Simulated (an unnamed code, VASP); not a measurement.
# One calculation of TiNbTe3, two programs

```
Ti Nb Te
1.0
     6.67052    0.00000    0.00000
    -3.33526    5.77684    0.00000
     0.00000    0.00000    6.57492
Ti Nb Te
2 2 6
Direct
  0.00000 0.00000 0.50000
  0.00000 0.00000 0.00000
  0.66667 0.33333 0.00000
  0.33333 0.66667 0.00000
  0.00000 0.66082 0.73490
  0.66082 0.00000 0.73490
  0.66082 0.66082 0.26510
  0.33918 0.00000 0.26510
  0.33918 0.33918 0.73490
  0.00000 0.33918 0.26510
```

Alike in both runs: functional PBE; k mesh 6 × 6 × 6; occupations gaussian, width 0.1 eV; no spin polarisation.

The unnamed code relaxed the structure, and its values are those at the end. VASP's run is a single point on that final structure, the one shown.

```csv
,VASP,unnamed code
version,VASP 6.6.1,unnamed code
potentials or method,"VASP PAW PBE potentials, release 64 (Ti_sv, Nb_sv, Te)","scalar-relativistic, plane waves, PAW"
plane-wave cutoff (eV),500,420
valence electrons in the cell,86,146
```

|  | VASP | unnamed code | unnamed code less VASP |
| --- | --- | --- | --- |
| gap on the k mesh at the Fermi level (eV) | none | none | - |
| pressure (GPa) | -0.1 | 0.0 | +0.09 |
| rms of the force components (eV/Å) | 0.004 | 0.000 | -0.0041 |

A gap of «none» marks a metal or a gap that the smearing closes. VASP's potentials hold 86 valence electrons a cell and the unnamed code's 146, so a difference there can come from the potentials and not from the codes.

Spin-orbit coupling is off throughout.

Run times:

|  | unnamed code | VASP |
| --- | --- | --- |
| wall time | 194 s | not given |
| run on | 1 thread | 1 core |
| processor | Intel Xeon Platinum 8488C (Sapphire Rapids) | virtual AMD Turin |
| launch command | `dft run input.yaml --threads 1 --pin off --max-ram 2560MiB --backend cpu --events-out ev --progress --plain --runs-dir out` | `mpirun -np 1 vasp_std > vasp.out` |

Each time is that of a single run on a host shared with other jobs, which can slow it. The unnamed code's time covers its whole relaxation, of 5 steps. The unnamed code was a development build. These times show the scale of the cost.
